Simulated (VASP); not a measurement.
Write the native input for VASP 6.6.1 that does the following.

| Quantity | Value |
| --- | --- |
| Task | single point |
| Functional | PBE |
| Potentials or basis | VASP PAW PBE potentials, release 64 (Re, S) |
| Cutoff | 520 eV |
| k mesh | 12 × 12 × 12 |
| Occupations | gaussian, width 0.05 eV |
| Spin | collinear spin |
| Starting moments | [0.05, 0.0] μB |
| Dipole correction | no |
| Further INCAR settings | ALGO = Normal; EDIFF = 1e-06; NBANDS = 18 |

The structure of ReS lies in POSCAR:

```
ReS
1.0
    0.0000000000      2.6183291373      2.6183291373
    2.6183291373      0.0000000000      2.6183291373
    2.6183291373      2.6183291373      0.0000000000
Re S
1 1
Direct
    0.0000000000      0.0000000000      0.0000000000
    0.2500000000      0.2500000000      0.2500000000
```

One way to write it, as run:

INCAR

```
PREC     = Accurate       # precision mode
ENCUT    = 520            # plane-wave cutoff, eV
EDIFF    = 1E-6           # SCF threshold, eV
ISMEAR   = 0              # smearing method
SIGMA    = 0.05           # smearing width, eV
LREAL    = False          # projectors in reciprocal space
LASPH    = True           # aspherical terms in the spheres
NELM     = 150            # most SCF steps
ALGO     = Normal         # electronic algorithm
ISIF     = 2              # what is computed and relaxed
LWAVE    = False          # write WAVECAR
LCHARG   = False          # write CHGCAR
ISPIN    = 2              # spin polarisation
MAGMOM   = 0.05 0         # initial moments
LORBIT   = 11             # projections on sites
LMAXMIX  = 4              # l up to which the mixer works
GGA      = PE             # functional
NBANDS   = 18             # bands
```

KPOINTS

```
regular mesh
0
Gamma
  12 12 12
```

Potentials or basis: VASP PAW PBE potentials, release 64 (Re, S).

Run with:

```bash
$ cat potpaw_PBE.64/Re/POTCAR potpaw_PBE.64/S/POTCAR > POTCAR
$ mpirun -np 1 vasp_std > vasp.out
```

It gave:

```
Pressure                                              : 1.3 GPa
Net moment                                            : 0.02 μB per cell
Site moments                                          : Re +0.02; S -0.00 μB
Valence electrons inside the program's atomic spheres : Re 6.16; S 3.68
```

It took 46 s on 1 thread of AMD EPYC 9R45 96-Core Processor (Zen 5) (shared host), peak memory 0.19 GiB.
